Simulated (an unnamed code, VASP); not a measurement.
**One calculation of Bi, two programs**

```xyz
2
Lattice="2.2759 1.3140 3.9441 -2.2759 1.3140 3.9441 0.0000 -2.6280 3.9441" Properties=species:S:1:pos:R:3 pbc="T T T"
Bi    0.0000    0.0000    2.7823
Bi    0.0000    0.0000    9.0501
```

Alike in both runs: task single point; functional PBEsol; k mesh 8 × 8 × 8; occupations gaussian, width 0.05 eV; non-collinear spin, spin-orbit coupling.

|  | VASP | unnamed code |
| --- | --- | --- |
| version | VASP 6.6.1 | unnamed code |
| potentials or method | VASP PAW PBE potentials, release 64 (Bi_d) | plane waves, PAW |
| plane-wave cutoff (eV) | 520 | 420 |
| valence electrons in the cell | 30 | 30 |

```csv
,VASP,unnamed code,unnamed code less VASP
pressure (GPa),-0.1,0.0,+0.15
"traceless stress, the component that is largest in VASP (GPa)",-0.13,-0.12,+0.005
rms of the force components (eV/Å),0.020,0.032,+0.0124
```

VASP's potentials were made for PBE, not for PBEsol. Atom by atom the forces differ by 0.012 eV/Å (rms over components). With one functional, cell and mesh, what is left measures potentials, basis and numerics.

Run times:

|  | VASP | unnamed code |
| --- | --- | --- |
| wall time | not given | 114 s |
| run on | 1 core | 4 threads |
| processor | Intel Xeon Platinum 8375C (Ice Lake) | Intel Xeon at 2.5 GHz (Skylake/Cascade Lake) |
| launch command | `mpirun -np 1 vasp_ncl > vasp.out` | `dft run input.yaml --threads 4 --pin off --max-ram 9216MiB --backend cpu --events-out ev --progress --plain --runs-dir out` |

Each run was timed once on a host shared with other jobs, which can slow it. A run may also have computed things that aren't shown. The unnamed code was a development build.
